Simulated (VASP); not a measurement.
Write the native input for VASP 6.6.1 that does the following.

```
Task                   : single point
Functional             : r2SCAN
Potentials or basis    : VASP PAW PBE potentials, release 64 (Li_sv, S)
Cutoff                 : 520 eV
k mesh                 : 8 × 8 × 8
Occupations            : gaussian, width 0.05 eV
Spin                   : no spin polarisation
Dipole correction      : no
Further INCAR settings : ALGO = Normal; EDIFF = 1e-07; NBANDS = 13
```

Li2S:

```xyz
3
Lattice="0.0000 2.8453 2.8453 2.8453 0.0000 2.8453 2.8453 2.8453 0.0000" Properties=species:S:1:pos:R:3 pbc="T T T"
Li    1.2682    1.3840    1.4226
Li    4.1135    4.2293    4.2679
S     0.0668    0.0167    0.0000
```

This cell differs from its parent crystal: mode 4 frozen in at -0.154 Å and mode 5 at -0.039 Å (largest displacements).

These files were run (other wordings do the same):

POSCAR

```
Li2S
1.0
    0.0000000000      2.8452833938      2.8452833938
    2.8452833938      0.0000000000      2.8452833938
    2.8452833938      2.8452833938      0.0000000000
Li S
2 1
Direct
    0.2703494668      0.2296505332      0.2160842220
    0.7703494668      0.7296505332      0.7160842220
   -0.0088100624      0.0088100624      0.0146834373
```

INCAR.step1

```
SYSTEM = Li2S
ALGO = Normal
EDIFF = 1E-4
ENCUT = 520
GGA = PE
ISMEAR = 0
LASPH = .True.
LCHARG = .False.
LREAL = .False.
LWAVE = .True.
NBANDS = 13
NELM = 100
PREC = Accurate
SIGMA = 0.05
```

INCAR.step2

```
SYSTEM = Li2S
ALGO = Normal
EDIFF = 1E-7
ENCUT = 520
ISIF = 2
ISMEAR = 0
ISTART = 1
LASPH = .True.
LCHARG = .False.
LMIXTAU = .True.
LREAL = .False.
LWAVE = .False.
METAGGA = R2SCAN
NBANDS = 13
NELM = 100
PREC = Accurate
SIGMA = 0.05
```

KPOINTS

```
k-points
0
Gamma
  8 8 8
  0 0 0
```

Potentials or basis: VASP PAW PBE potentials, release 64 (Li_sv, S).

Command:

```console
$ cat potpaw_PBE.64/Li_sv/POTCAR potpaw_PBE.64/S/POTCAR > POTCAR
$ cp INCAR.step1 INCAR
$ mpirun -np 1 vasp_std > vasp.out
$ cp INCAR.step2 INCAR
$ mpirun -np 1 vasp_std > vasp.out
```

It gave:

```yaml
Largest_force: 0.905 eV/Å
Band_gap_on_the_k_mesh: 3.76 eV, indirect (least direct gap 4.96 eV)
```

Caveat: the cell differs from its parent crystal (mode 4 frozen in at -0.154 Å and mode 5 at -0.039 Å (largest displacements)); the PAW data sets were made with another functional, which shifts forces and pressure a little.

It took 10 min on 1 thread of AMD EPYC 7R13 Processor (Zen 3), on a shared host, peak memory 0.19 GiB.
